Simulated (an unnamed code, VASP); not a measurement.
One calculation of BN, two programs

Contents of INCAR:

```
ALGO     = Normal         # electronic algorithm
EDIFF    = 1E-6           # SCF threshold, eV
ENCUT    = 520            # plane-wave cutoff, eV
ISIF     = 2              # what is computed and relaxed
ISMEAR   = 0              # smearing method
LASPH    = True           # aspherical terms in the spheres
LCHARG   = True           # write CHGCAR
LELF     = True           # ELF
LREAL    = False          # projectors in reciprocal space
LVHAR    = True         
LWAVE    = False          # write WAVECAR
NBANDS   = 16             # bands
NELM     = 60             # most SCF steps
PREC     = Accurate       # precision mode
SIGMA    = 0.05           # smearing width, eV
```

KPOINTS

```
k-points
0
Gamma
  12 12 4
```

Contents of POSCAR:

```
BN
1.0
    2.5262631340      0.0000000000      0.0000000000
   -1.2631315670      2.1878080507      0.0000000000
    0.0000000000      0.0000000000      6.7552276203
B N
2 2
Direct
    0.3333333333      0.6666666667      0.2500000000
    0.6666666667      0.3333333333      0.7500000000
    0.3333333333      0.6666666667      0.7500000000
    0.6666666667      0.3333333333      0.2500000000
```

Input for the unnamed code:

```yaml
crystal:
  lattice:
    - [2.526263134, 0.0, 0.0]
    - [-1.263131567, 2.1878080507, 0.0]
    - [0.0, 0.0, 6.7552276203]
  atoms:
    - { symbol: B, position: [0.3333333333, 0.6666666667, 0.25] }
    - { symbol: B, position: [0.6666666667, 0.3333333333, 0.75] }
    - { symbol: "N", position: [0.3333333333, 0.6666666667, 0.75] }
    - { symbol: "N", position: [0.6666666667, 0.3333333333, 0.25] }
basis:
  ecutwfc: 520.0
kpoints:
  mp_grid: { grid: [12, 12, 4] }
hamiltonian:
  xc: lda
  pseudopotentials: { kind: paw, paw: { folder: soft_1 } }
scf:
  occupations: { method: gaussian, width: 0.05 }
output:
  forces: true
  stress: true
  eigenvalues: true
```

Alike in both runs: task single point; functional LDA; k mesh 12 × 12 × 4; occupations gaussian, width 0.05 eV; no spin polarisation.

|  | VASP | unnamed code |
| --- | --- | --- |
| version | VASP 6.6.1 | unnamed code |
| potentials or method | VASP PAW LDA potentials, release 64 (B, N), cutoff 520 eV | scalar-relativistic, plane waves, PAW |
| valence electrons in the cell | 16 | 16 |

VASP gave:

| Property | Result |
| --- | --- |
| gap on the k mesh at the Fermi level (eV) | 4.06 |
| least direct gap on the mesh (eV) | 4.44 |
| pressure (GPa) | -10.1 |
| traceless stress, the component that is largest in VASP (GPa) | 9.06 |

Problem. Which values does the unnamed code return?

Solution. gap on the k mesh at the Fermi level (eV): 4.07; least direct gap on the mesh (eV): 4.44; pressure (GPa): -10.7; traceless stress, the component that is largest in VASP (GPa): 9.79.

LDA's correlation is that of Perdew and Zunger in VASP and of Perdew and Wang (1992) in the unnamed code.

Time and hardware:

|  | unnamed code | VASP |
| --- | --- | --- |
| wall time | 1.2 s | not given |
| run on | 1 thread | 1 core |
| processor | Intel Xeon 6975P-C (Granite Rapids) | Intel Xeon 8259CL |
| launch command | `dft run input.yaml --threads 1 --pin off --max-ram 2048MiB --backend cpu --events-out ev --progress --plain --runs-dir out` | `mpirun -np 1 vasp_std > vasp.out` |

Each run was timed once on a shared host, so it is rough. A run may also have computed things that aren't shown. The unnamed code was a development build.
